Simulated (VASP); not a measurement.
# BAs (F-43m) in VASP: further runs

Aim: see how the results for BAs move with the level of theory and the settings. Levels: revPBE+D3(BJ), SCAN, PBEsol, LDA. Tasks: single point, dielectric tensor, elastic constants.

All numbers are computed with VASP 6.6.1; they aren't measurements. Logs are shortened: lines on timing, memory, paths and dates and some standing lists are left out, and cuts for length are marked.

### Step 1. The cell of the first run

It takes space group F-43m (No. 216, cubic). Conventional cell: a = 4.777 Å, b = 4.777 Å, c = 4.777 Å, α = 90.00°, β = 90.00°, γ = 90.00°. Within 2.7 Å of As (site symmetry -43m) lie 4 B at 2.07 Å. B (site symmetry -43m) has 4 As at 2.07 Å within 2.7 Å.

### Step 2. Single point, revPBE+D3(BJ), non-collinear spin, zero start, spin-orbit coupling

The input, POSCAR:

```
BAs
1.0
    0.0000000000      2.3885000000      2.3885000000
    2.3885000000      0.0000000000      2.3885000000
    2.3885000000      2.3885000000      0.0000000000
As B
1 1
Direct
    0.2500000000      0.2500000000      0.2500000000
    0.0000000000      0.0000000000      0.0000000000
```

The input, INCAR.step1:

```
SYSTEM = BAs
  PREC = Accurate
  ENCUT = 420
  EDIFF = 1E-6
  ISMEAR = 0
  SIGMA = 0.025
  LREAL = .False.
  LASPH = .True.
  NELM = 200
  ALGO = Normal
  ISIF = 2
  LWAVE = .False.
  LCHARG = .True.
  MAGMOM = 0 0 0 0 0 0
  LSORBIT = .True.
  GGA_COMPAT = .False.
  LORBMOM = .True.
  GGA = RE
  IVDW = 12
  NBANDS = 20
  NEDOS = 2001
  LORBIT = 11
```

The input, KPOINTS.step1:

```
regular mesh
0
Gamma
  10 10 10
  0 0 0
```

The input, INCAR.step2:

```
SYSTEM = BAs
  PREC = Accurate
  ENCUT = 420
  EDIFF = 1E-6
  ISMEAR = -5
  SIGMA = 0.025
  LREAL = .False.
  LASPH = .True.
  NELM = 200
  ALGO = Normal
  ISIF = 2
  LWAVE = .False.
  LCHARG = .False.
  MAGMOM = 0 0 0 0 0 0
  LORBIT = 11
  LSORBIT = .True.
  GGA_COMPAT = .False.
  LORBMOM = .True.
  GGA = RE
  IVDW = 12
  NBANDS = 20
  NEDOS = 1001
  ICHARG = 11
```

The input, KPOINTS.step2:

```
regular mesh
0
Gamma
  15 15 15
  0 0 0
```

Potentials or basis: VASP PAW PBE potentials, release 64 (As, B).

Command:

```
> cat potpaw_PBE.64/As/POTCAR potpaw_PBE.64/B/POTCAR > POTCAR
> cp INCAR.step1 INCAR
> cp KPOINTS.step1 KPOINTS
> mpirun -np 1 vasp_ncl > vasp.out
> cp INCAR.step2 INCAR
> cp KPOINTS.step2 KPOINTS
> mpirun -np 1 vasp_ncl > vasp.out
```

OUTCAR:

```text
SYSTEM = BAs
   PREC = Accurate
   ENCUT = 420
   EDIFF = 1E-6
   ISMEAR = -5
   LREAL = .False.
   LASPH = .True.
   NELM = 200
   ISIF = 2
   LORBIT = 11
   LSORBIT = .True.
   GGA = RE
   IVDW = 12
   ICHARG = 11
 IVDW          = 12

 ion  position               nearest neighbor table
   1  0.250  0.250  0.250-   2 2.07   2 2.07   2 2.07   2 2.07
   2  0.000  0.000  0.000-   1 2.07   1 2.07   1 2.07   1 2.07

  LATTYP: Found a face centered cubic cell.
 ALAT       =     4.7770000000

  Lattice vectors:

 A1 = (   0.0000000000,   2.3885000000,   2.3885000000)
 A2 = (   2.3885000000,   0.0000000000,   2.3885000000)
 A3 = (   2.3885000000,   2.3885000000,   0.0000000000)

Analysis of symmetry for initial positions (statically):
=====================================================================
 Subroutine PRICEL returns:
 Original cell was already a primitive cell.

 Routine SETGRP: Setting up the symmetry group for a
 face centered cubic supercell.

 Subroutine GETGRP returns: Found 24 space group operations
 (whereof 24 operations were pure point group operations)
 out of a pool of 48 trial point group operations.

The static configuration has the point symmetry T_d .

Analysis of symmetry for dynamics (positions and initial velocities):
=====================================================================
 Subroutine PRICEL returns:
 Original cell was already a primitive cell.

 Routine SETGRP: Setting up the symmetry group for a
 face centered cubic supercell.

 Subroutine GETGRP returns: Found 24 space group operations
 (whereof 24 operations were pure point group operations)
 out of a pool of 48 trial point group operations.

The dynamic configuration has the point symmetry T_d .

Analysis of structural, dynamic, and magnetic symmetry:
=====================================================================
 Subroutine PRICEL returns:
 Original cell was already a primitive cell.

 Routine SETGRP: Setting up the symmetry group for a
 face centered cubic supercell.

 Subroutine GETGRP returns: Found 24 space group operations
 (whereof 24 operations were pure point group operations)
 out of a pool of 48 trial point group operations.

The overall configuration has the point symmetry T_d .

 Subroutine INISYM returns: Found 24 space group operations
 (whereof 24 operations are pure point group operations),
 and found     1 'primitive' translations

----------------------------------------------------------------------------------------

[... 728 lines left out ...]
 -----------------------------------------------------------------------------------
    total drift:                                0.000000      0.000000      0.000000

  FREE ENERGIE OF THE ION-ELECTRON SYSTEM (eV)
  ---------------------------------------------------
  free  energy   TOTEN  =       -12.1585343475 eV

  energy  without entropy=      -12.1585343475  energy(sigma->0) =      -12.15853435

 orbital moment (x)

 # of ion     p       d       tot
 ----------------------------------------
  1        -0.000   0.000  -0.000
  2         0.000   0.000   0.000
 ----------------------------------------
            0.000   0.000   0.000

 orbital moment (y)

 # of ion     p       d       tot
 ----------------------------------------
  1         0.000   0.000   0.000
  2        -0.000   0.000  -0.000
 ----------------------------------------
           -0.000   0.000  -0.000

 orbital moment (z)

 # of ion     p       d       tot
 ----------------------------------------
  1        -0.000   0.000  -0.000
  2         0.000   0.000   0.000
 ----------------------------------------
           -0.000   0.000  -0.000

 Spin-Orbit-Coupling matrix elements

 Ion:    1  E_soc:     -0.0209969
 l=   1
     0.0000000    -0.0034737    -0.0034737
    -0.0034737     0.0000000    -0.0034737
    -0.0034737    -0.0034737     0.0000000
 l=   2
     0.0000000    -0.0000130     0.0000000    -0.0000130    -0.0000127
    -0.0000130     0.0000000    -0.0000096    -0.0000130    -0.0000032
     0.0000000    -0.0000096     0.0000000    -0.0000096     0.0000000
    -0.0000130    -0.0000130    -0.0000096     0.0000000    -0.0000032
    -0.0000127    -0.0000032     0.0000000    -0.0000032     0.0000000
 l=   3
     0.0000000     0.0000000     0.0000000     0.0000000     0.0000000     0.0000000     0.0000000
     0.0000000     0.0000000     0.0000000     0.0000000     0.0000000     0.0000000     0.0000000
     0.0000000     0.0000000     0.0000000     0.0000000     0.0000000     0.0000000     0.0000000
     0.0000000     0.0000000     0.0000000     0.0000000     0.0000000     0.0000000     0.0000000
     0.0000000     0.0000000     0.0000000     0.0000000     0.0000000     0.0000000     0.0000000
     0.0000000     0.0000000     0.0000000     0.0000000     0.0000000     0.0000000     0.0000000
     0.0000000     0.0000000     0.0000000     0.0000000     0.0000000     0.0000000     0.0000000

 Ion:    2  E_soc:     -0.0000099
 l=   1
     0.0000000    -0.0000016    -0.0000016
    -0.0000016     0.0000000    -0.0000016
    -0.0000016    -0.0000016     0.0000000
 l=   2
     0.0000000     0.0000000     0.0000000     0.0000000     0.0000000
     0.0000000     0.0000000     0.0000000     0.0000000     0.0000000
     0.0000000     0.0000000     0.0000000     0.0000000     0.0000000
     0.0000000     0.0000000     0.0000000     0.0000000     0.0000000
     0.0000000     0.0000000     0.0000000     0.0000000     0.0000000
 l=   3
     0.0000000     0.0000000     0.0000000     0.0000000     0.0000000     0.0000000     0.0000000
     0.0000000     0.0000000     0.0000000     0.0000000     0.0000000     0.0000000     0.0000000
     0.0000000     0.0000000     0.0000000     0.0000000     0.0000000     0.0000000     0.0000000
     0.0000000     0.0000000     0.0000000     0.0000000     0.0000000     0.0000000     0.0000000
     0.0000000     0.0000000     0.0000000     0.0000000     0.0000000     0.0000000     0.0000000
     0.0000000     0.0000000     0.0000000     0.0000000     0.0000000     0.0000000     0.0000000
     0.0000000     0.0000000     0.0000000     0.0000000     0.0000000     0.0000000     0.0000000

 total charge

# of ion       s       p       d       tot
------------------------------------------
    1        1.170   1.663   0.089   2.922
    2        0.665   1.178   0.000   1.843
--------------------------------------------------
tot          1.835   2.841   0.089   4.765

 magnetization (x)

# of ion       s       p       d       tot
------------------------------------------
    1        0.000   0.000   0.000   0.000
    2       -0.000  -0.000   0.000  -0.000
--------------------------------------------------
tot         -0.000  -0.000   0.000  -0.000

 magnetization (y)

# of ion       s       p       d       tot
------------------------------------------
    1       -0.000   0.000   0.000  -0.000
    2        0.000  -0.000   0.000  -0.000
--------------------------------------------------
tot          0.000  -0.000   0.000  -0.000

 magnetization (z)

# of ion       s       p       d       tot
------------------------------------------
    1       -0.000  -0.000  -0.000  -0.000
    2        0.000   0.000   0.000   0.000
--------------------------------------------------
tot          0.000   0.000  -0.000   0.000
```

OSZICAR.step1:

```text
N       E                     dE             d eps       ncg     rms          rms(c)
DAV:   1     0.143826320751E+02    0.14383E+02   -0.28287E+03  2920   0.593E+02
DAV:   2    -0.104151690973E+02   -0.24798E+02   -0.22941E+02  4068   0.120E+02
DAV:   3    -0.114471331833E+02   -0.10320E+01   -0.10217E+01  3552   0.212E+01
DAV:   4    -0.114510014370E+02   -0.38683E-02   -0.38675E-02  3488   0.151E+00
DAV:   5    -0.114510102641E+02   -0.88272E-05   -0.88274E-05  3384   0.762E-02    0.498E+00
DAV:   6    -0.109119060419E+02    0.53910E+00   -0.36968E-01  3244   0.534E+00    0.246E+00
DAV:   7    -0.108617199991E+02    0.50186E-01   -0.14305E-01  3564   0.265E+00    0.100E+00
DAV:   8    -0.108580391092E+02    0.36809E-02   -0.16106E-02  3264   0.959E-01    0.115E-01
DAV:   9    -0.108581031629E+02   -0.64054E-04   -0.92756E-04  3412   0.260E-01    0.587E-02
DAV:  10    -0.108583381703E+02   -0.23501E-03   -0.26127E-04  3296   0.111E-01    0.406E-02
DAV:  11    -0.108583903028E+02   -0.52132E-04   -0.51218E-05  3452   0.558E-02    0.140E-02
DAV:  12    -0.108583916594E+02   -0.13566E-05   -0.21329E-06  3388   0.115E-02    0.595E-03
DAV:  13    -0.108583925128E+02   -0.85340E-06   -0.25454E-06  3232   0.118E-02
   1 F= -.12161246E+02 E0= -.12161246E+02  d E =-.453192E-13  mag=    -0.0000    -0.0000    -0.0000
```

Run time: 5.1 min. Hardware: 1 thread of AMD EPYC 7R43 (Zen 3), shared host; peak memory 0.25 GiB.

Results:

* Net moment: 0.00 μB per cell
* Valence electrons inside the program's atomic spheres: As 2.92; B 1.84
* Dispersion energy per atom: -0.651 eV

Moments on the atoms (μB; x, y, z):
```
As  0.00 0.00 0.00
B   0.00 0.00 0.00
```

Caveat: the PAW data sets were made with another functional, which shifts forces and pressure a little.

### Step 3. Single point, SCAN

The input, INCAR:

```
METAGGA = SCAN ; ISMEAR = -5
LWAVE = F ; LCHARG = F
NBANDS = 20 ; PREC = Accurate
LASPH = T ; LREAL = F
ALGO = Normal ; EDIFF = 1E-6
NELM = 120 ; GGA_COMPAT = F
ENCUT = 510 ; EFERMI = MIDGAP
LMIXTAU = T ; NEDOS = 4001
LORBIT = 11 ; KPAR = 2
```

The input, KPOINTS:

```
Automatic mesh
0
Gamma
  29 29 29
  0 0 0
```

POSCAR: that of step 2 with these lines changed.

```diff
@@ -8,3 +8,3 @@
 Direct
-    0.2500000000      0.2500000000      0.2500000000
+    0.7500000000      0.7500000000      0.7500000000
     0.0000000000      0.0000000000      0.0000000000
```

Potentials or basis: VASP PAW PBE potentials, release 64 (As, B).

Command:

```
> cat potpaw_PBE.64/As/POTCAR potpaw_PBE.64/B/POTCAR > POTCAR
> mpirun -np 2 vasp_std > vasp.out
```

It took 11 min on 2 MPI ranks of Intel Xeon Platinum 8559C (Emerald Rapids), shared host; peak memory 0.41 GiB.

Results (log left out):

| Quantity | Value |
| --- | --- |
| Free energy | -27.8659 eV |
| Pressure | 0.2 GPa |
| Band gap on the k mesh | 1.42 eV (least direct gap 3.58 eV) |
| Valence electrons inside the program's atomic spheres | As 2.95; B 1.83 |

Levels at points of the mesh, in eV from the valence-band top:
| k point | band 1 | band 2 | band 3 | band 4 | band 5 | band 6 | band 7 | band 8 |
| --- | --- | --- | --- | --- | --- | --- | --- | --- |
| (0.00, 0.00, 0.00) | -16.00 | 0.00 | 0.00 | 0.00 | 3.58 | 3.58 | 3.58 | 5.17 |

Caveat: the PAW data sets were made with another functional, which shifts forces and pressure a little; an odd mesh through Γ misses points on the zone boundary, where band edges can lie. SCAN opens gaps a little over a GGA but as a rule still falls short of measured ones.

### Step 4. Dielectric tensor, PBEsol

The input, INCAR:

```
ALGO     = Normal         # electronic algorithm
EDIFF    = 1E-8           # SCF threshold, eV
ENCUT    = 520            # plane-wave cutoff, eV
GGA      = PS             # functional
ISIF     = 2              # what is computed and relaxed
ISMEAR   = 0              # smearing method
LASPH    = T              # aspherical terms in the spheres
LCHARG   = F              # write CHGCAR
LEPSILON = T              # dielectric tensor by DFPT
LREAL    = F              # projectors in reciprocal space
LWAVE    = F              # write WAVECAR
NELM     = 60             # most SCF steps
PREC     = Accurate       # precision mode
SIGMA    = 0.01           # smearing width, eV
```

The input, KPOINTS:

```
k-points
0
Gamma
  10 10 10
```

POSCAR is that of step 3.

Potentials or basis: VASP PAW PBE potentials, release 64 (As, B).

Command:

```
> cat potpaw_PBE.64/As/POTCAR potpaw_PBE.64/B/POTCAR > POTCAR
> mpirun -np 1 vasp_std > vasp.out
```

OUTCAR:

```text
EDIFF = 1E-8
   ENCUT = 520
   GGA = PS
   ISIF = 2
   ISMEAR = 0
   LASPH = T
   LEPSILON = T
   LREAL = F
   NELM = 60
   PREC = Accurate

 ion  position               nearest neighbor table
   1  0.750  0.750  0.750-   2 2.07   2 2.07   2 2.07   2 2.07
   2  0.000  0.000  0.000-   1 2.07   1 2.07   1 2.07   1 2.07

  LATTYP: Found a face centered cubic cell.
 ALAT       =     4.7770000000

  Lattice vectors:

 A1 = (   0.0000000000,   2.3885000000,   2.3885000000)
 A2 = (   2.3885000000,   0.0000000000,   2.3885000000)
 A3 = (   2.3885000000,   2.3885000000,   0.0000000000)
[... 509 lines left out ...]

 PIEZOELECTRIC TENSOR FIELD DIRECTION 3  (C/m^2)
 -----------------------------------------------------------------------------
    -0.00024 -0.08805  0.00000
    -0.08805 -0.00024  0.00000
     0.00000  0.00000 -0.00003

 MACROSCOPIC STATIC DIELECTRIC TENSOR (including local field effects in DFT)
 ------------------------------------------------------
          10.000171     0.000000     0.000000
           0.000000    10.000171     0.000000
           0.000000     0.000000    10.000171
 ------------------------------------------------------

 PIEZOELECTRIC TENSOR (including local field effects)  for field in x, y, z        (e  Angst)
          XX          YY          ZZ          XY          YZ          ZX
  --------------------------------------------------------------------------------
  x     0.00000    -0.00000    -0.00000     0.00000    -0.14411     0.00000
  y     0.00000     0.00000    -0.00000     0.00000     0.00000    -0.14411
  z     0.00000     0.00000     0.00000    -0.14411     0.00000     0.00000

 PIEZOELECTRIC TENSOR (including local field effects)  for field in x, y, z        (C/m^2)
          XX          YY          ZZ          XY          YZ          ZX
  --------------------------------------------------------------------------------
  x     0.00000    -0.00000    -0.00000     0.00000    -0.08472     0.00000
  y     0.00000     0.00000    -0.00000     0.00000     0.00000    -0.08472
  z     0.00000     0.00000     0.00000    -0.08472     0.00000     0.00000

 BORN EFFECTIVE CHARGES (including local field effects) (in |e|, cummulative output)
 ---------------------------------------------------------------------------------
 ion    1
    1     0.50341     0.00000     0.00000
    2     0.00000     0.50341    -0.00000
    3    -0.00000    -0.00000     0.50341
 ion    2
    1    -0.50341     0.00000    -0.00000
    2    -0.00000    -0.50341     0.00000
    3     0.00000     0.00000    -0.50341
```

OSZICAR:

```text
N       E                     dE             d eps       ncg     rms          rms(c)
DAV:   1     0.122754153193E+02    0.12275E+02   -0.40708E+03   760   0.896E+02
DAV:   2    -0.124385639365E+02   -0.24714E+02   -0.23693E+02  1120   0.108E+02
DAV:   3    -0.128111195068E+02   -0.37256E+00   -0.37256E+00   880   0.173E+01
DAV:   4    -0.128115953006E+02   -0.47579E-03   -0.47579E-03  1120   0.683E-01
[... 11 lines left out ...]
RMM:   5    -0.726606165280E+00   -0.44784E-02   -0.18449E-04  4477   0.105E-01    0.933E-03
RMM:   6    -0.726770642855E+00   -0.16448E-03   -0.21041E-06  4641   0.124E-02    0.475E-03
RMM:   7    -0.726862787424E+00   -0.92145E-04   -0.65716E-07  4542   0.763E-03    0.374E-04
RMM:   8    -0.726879289737E+00   -0.16502E-04   -0.22851E-08  4815   0.592E-04    0.184E-04
RMM:   9    -0.726875015662E+00    0.42741E-05    0.40572E-09  4032   0.276E-04    0.249E-05
RMM:  10    -0.726875129833E+00   -0.11417E-06   -0.52542E-09  3114   0.640E-05    0.471E-06
```

stdout:

```text
POSCAR found type information on POSCAR AsB
 POSCAR found :  2 types and       2 ions
 scaLAPACK will be used
 -----------------------------------------------------------------------------
|                                                                             |
|                                                                             |
|     You enforced a specific xc type in the INCAR file but a different       |
[... 28 lines left out ...]
  Direction:   1
 dielectric tensor                  component  1 :    10.000     2.569     1.528
 Linear response to external field, progress :
  Direction:   2
 dielectric tensor                  component  2 :     2.321    10.000     1.416
 Linear response to external field, progress :
  Direction:   3
 dielectric tensor                  component  3 :     1.860     2.238    10.000
 Born effective charges drift removed
```

Wall time 5.3 min (1 thread of Intel Xeon Platinum 8375C at 2.90GHz (Ice Lake), shared host); peak memory 0.25 GiB.

Results:

- Band gap on the k mesh: 1.08 eV (least direct gap 3.24 eV)
- Electronic dielectric tensor (diagonal): 10.00
- Born charges (mean of the diagonal): As +0.50; B -0.50 e

Electronic dielectric tensor:
```
10.00  0.00  0.00
 0.00 10.00  0.00
 0.00  0.00 10.00
```

Born effective charge tensors (e):
atom 1, As
```
0.50 0.00 0.00
0.00 0.50 0.00
0.00 0.00 0.50
```
atom 2, B
```
-0.50  0.00  0.00
 0.00 -0.50  0.00
 0.00  0.00 -0.50
```

Caveat: the PAW data sets were made with another functional, which shifts forces and pressure a little. PBEsol gaps usually lie below the measured ones, often by a third to a half.

### Step 5. Elastic constants, LDA

The input, INCAR:

```
SYSTEM = BAs
ALGO = Normal
EDIFF = 1E-8
ENCUT = 600
GGA = CA
IBRION = 6
ISIF = 3
ISMEAR = -1
LASPH = .TRUE.
LCHARG = .FALSE.
LREAL = .FALSE.
LWAVE = .FALSE.
NBANDS = 11
NELM = 60
NFREE = 2
NSW = 1
POTIM = 0.015
PREC = Accurate
SIGMA = 0.05
```

The input, KPOINTS:

```
k-points
0
G
  7 7 7
  0 0 0
```

POSCAR is that of step 4.

Potentials or basis: VASP PAW LDA potentials, release 64 (As, B).

Command:

```
> cat potpaw_LDA.64/As/POTCAR potpaw_LDA.64/B/POTCAR > POTCAR
> mpirun -np 1 vasp_std > vasp.out
```

Wall time 6 min (1 thread of Intel Xeon Platinum 8375C at 2.90GHz (Ice Lake), shared host); peak memory 0.2 GiB.

Results (log left out):

- Elastic constants C11, C12, C44: 273, 66, 148 GPa
- Voigt bulk modulus: 135 GPa
- Highest phonon frequency at Γ, LO-TO splitting left out: 686 cm⁻¹

Phonon frequencies in cm⁻¹ (negative: imaginary):
| q point | frequencies |
| --- | --- |
| (0.000, 0.000, 0.000) | 0 0 0 686 686 686 |

Elastic tensor in Voigt notation (GPa, in the Cartesian axes of the cell as first typed):
```
273  66  66   0   0   0
 66 273  66   0   0   0
 66  66 273   0   0   0
  0   0   0 148   0   0
  0   0   0   0 148   0
  0   0   0   0   0 148
```

Clamped-ion elastic tensor (GPa):
```
273  66  66   0   0   0
 66 273  66   0   0   0
 66  66 273   0   0   0
  0   0   0 164   0   0
  0   0   0   0 164   0
  0   0   0   0   0 164
```

Note on the elastic constants: the cell is under a tension of 3.1 GPa (a pressure of −3.1 GPa), the mean of the first three numbers on the first "in kB" line of OUTCAR. By convention, VASP's IBRION = 6 tables give the curvature of the energy in logarithmic strain, while the moduli and stability follow from the slopes of stress against strain. In a stressed cell the two differ by the pressure in the nine constants of the upper-left block (C11, C12, …, C33). So 3.1 GPa was taken from those nine, and the others, such as C44, are unchanged. That makes C11 273 GPa in place of 276, and the Voigt bulk modulus 135 GPa in place of 138.

Caveat: the cell is under stress, which shifts elastic constants.

### Step 6. The runs side by side

```csv
task,level,potentials or basis,spin,k mesh,cutoff (eV),smearing,dipole correction,k mesh for the DOS,occupations for the DOS,tolerance level,purpose,gap on the mesh (eV)
single point,revPBE+D3(BJ),"VASP PAW PBE potentials, release 64 (As, B)","non-collinear, zero start, SOC",10 × 10 × 10,420,gaussian 0.025 eV,no,15 × 15 × 15,tetrahedron,-,-,-
single point,SCAN,"VASP PAW PBE potentials, release 64 (As, B)",off,29 × 29 × 29,510,tetrahedron,-,-,-,standard,density of states,1.42
dielectric tensor,PBEsol,"VASP PAW PBE potentials, release 64 (As, B)",off,10 × 10 × 10,520,gaussian 0.01 eV,no,-,-,-,-,1.08
elastic constants,LDA,"VASP PAW LDA potentials, release 64 (As, B)",off,7 × 7 × 7,600,fermi-dirac 0.05 eV,no,-,-,-,-,-
```

Alike in all rows: cell as given.

Caveats: the PAW data sets were made with another functional, which shifts forces and pressure a little (at least some runs); an odd mesh through Γ misses points on the zone boundary, where band edges can lie (at least some runs); the cell is under stress, which shifts elastic constants (at least some runs).

Total energies depend on the potentials used, so only differences within one code and one set of settings carry meaning.
